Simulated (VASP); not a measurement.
Ti: single point with PBE

System: Ti, a slab with vacuum.

```xyz
4
Lattice="2.9363 0.0000 0.0000 -1.4682 2.5429 0.0000 0.0000 0.0000 28.0200" Properties=species:S:1:pos:R:3 pbc="T T T"
Ti    0.0000    1.6953    6.0000
Ti    1.4682    0.8476    8.1623
Ti    0.0000    1.6953   10.5748
Ti    1.4682    0.8476   12.8435
```

```yaml
Program: VASP 6.6.1
Task: single point
Functional: PBE
Potentials_or_basis: VASP PAW PBE potentials, release 64 (Ti_sv)
Cutoff: 400 eV
k_mesh: 15 × 15 × 1
Occupations: methfessel-paxton, width 0.1 eV
Spin: no spin polarisation
```

The largest force is 0.506 eV/Å. The band gap on the k mesh is zero (bands 24 and 25 overlap by 1.09 eV).

Forces in eV/Å, atoms in the order of the input:
```
Ti   0.000  0.000  0.017
Ti   0.000  0.000 -0.040
Ti   0.000  0.000  0.506
Ti   0.000  0.000 -0.483
```

Levels at points of the mesh, in eV from the Fermi level:
| k point | band 21 | band 22 | band 23 | band 24 | band 25 | band 26 | band 27 | band 28 |
| --- | --- | --- | --- | --- | --- | --- | --- | --- |
| (0.00, 0.00, 0.00) | -0.28 | -0.02 | 0.47 | 0.60 | 0.64 | 0.64 | 0.70 | 0.70 |

It took 6.2 min on 1 thread of Intel Xeon 8481C (shared host), peak memory 0.3 GiB.
